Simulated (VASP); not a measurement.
A run of VASP 6.6.1 is set up as follows.

Contents of INCAR:

```
PREC = Accurate ; ENCUT = 500
EDIFF = 1E-8 ; ISMEAR = 0
SIGMA = 0.01 ; LREAL = False
LASPH = True ; NELM = 120
ALGO = Normal ; ISIF = 3
LWAVE = False ; LCHARG = False
GGA = PS ; IBRION = 6
NFREE = 2 ; POTIM = 0.015
NSW = 1 ; GGA_COMPAT = False
```

File KPOINTS:

```
regular mesh
0
Gamma
  6 6 6
```

File POSCAR:

```
RbCl
1.0
    0.0000000000      3.2143142716      3.2143142716
    3.2143142716      0.0000000000      3.2143142716
    3.2143142716      3.2143142716      0.0000000000
Rb Cl
1 1
Direct
    0.0000000000      0.0000000000      0.0000000000
    0.5000000000      0.5000000000      0.5000000000
```

Potentials or basis: VASP PAW PBE potentials, release 64 (Rb_sv, Cl).

The run is started by

```sh
$ cat potpaw_PBE.64/Rb_sv/POTCAR potpaw_PBE.64/Cl/POTCAR > POTCAR
$ mpirun -np 1 vasp_std > vasp.out
```

(1) What does it give for the elastic constants C11, C12, C44?

(2) Predict the Voigt bulk modulus.

(3) Predict the highest phonon frequency at Γ, LO-TO splitting left out.

Answers

(1) 53, 7, 5 GPa.

(2) 22 GPa.

(3) 130 cm⁻¹.

Note on the elastic constants: the cell is under a pressure of 1.0 GPa, the mean of the first three numbers on OUTCAR's first "in kB" line. By the convention of its IBRION = 6 tables, VASP leaves the pressure out of the nine constants of the upper-left block (C11, C12, …, C33). The slopes of stress against strain, which give the moduli and decide stability, include it. So 1.0 GPa was added to those nine, and the others, such as C44, are unchanged. That makes C11 53 GPa in place of 52, and the Voigt bulk modulus 22 GPa in place of 21.

Caveat: the cell is under stress, which shifts elastic constants; the PAW data sets were made with another functional, which shifts forces and pressure a little.

Run time: the PBEsol elastic-constant run behind this (2 atoms in its input) took 9.7 min (wall time) on one MPI rank of Intel Xeon 8259CL. The host was shared with other jobs, which can slow a run.
